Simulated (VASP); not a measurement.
The system is Zn2CdS3.

```
Zn Cd S
1.0
     3.88242    0.00000    0.00000
    -1.94121    3.36228    0.00000
     0.00000    0.00000    9.50995
Zn Cd S
2 1 3
Direct
  0.00000 0.00000 0.00000
  0.33333 0.66667 0.66667
  0.66667 0.33333 0.33333
  0.00000 0.00000 0.75000
  0.33333 0.66667 0.41667
  0.66667 0.33333 0.08333
```

* Program: VASP 6.6.1
* Task: relaxation of cell and atoms
* Functional: PBE
* Potentials or basis: VASP PAW PBE potentials, release 64 (Zn, Cd, S)
* Cutoff: 600 eV
* k mesh: 6 × 6 × 2
* Occupations: gaussian, width 0.1 eV
* Spin: no spin polarisation

At the start: pressure 6.0 GPa; volume 20.69 Å³/atom.

Q: How do energy, volume and symmetry change on relaxing?

A: Over 8 steps the energy falls by 70.2 meV/atom and the volume is 22.07 Å³/atom (+6.7 %); space group P3m1 (No. 156, to 0.1 Å) before and after.

The path:
| step | energy change (eV) | largest force (eV/Å) | pressure (GPa) | volume (Å³) |
| --- | --- | --- | --- | --- |
| 1 | 0.0000 | 1.7227 | 6.05 | 124.14 |
| 2 | -0.3055 | 0.5310 | -2.20 | 138.71 |
| 3 | -0.3175 | 0.7098 | -1.04 | 136.06 |
| 4 | -0.3678 | 0.3875 | -0.52 | 134.42 |
| 5 | -0.3955 | 0.5210 | 0.38 | 132.13 |
| 6 | -0.4168 | 0.1671 | 0.09 | 132.49 |
| 7 | -0.4197 | 0.1187 | -0.08 | 132.68 |
| 8 | -0.4212 | 0.0192 | 0.09 | 132.42 |

Final structure:
```
CELL_PARAMETERS angstrom
3.95742 0.00000 0.00000
-1.97871 3.42723 0.00000
0.00000 0.00000 9.76360
ATOMIC_POSITIONS crystal
Zn 0.00000 0.00000 0.99158
Zn 0.33333 0.66667 0.67596
Cd 0.66667 0.33333 0.32887
S 0.00000 0.00000 0.75058
S 0.33333 0.66667 0.43570
S 0.66667 0.33333 0.06731
```

Time and hardware: the PBE cell relaxation behind this (6 atoms in its input) took 7.7 min of wall time on one MPI rank of Intel Xeon 8481C. Launch command: `mpirun -np 1 vasp_std > vasp.out`. The host was shared with other jobs.
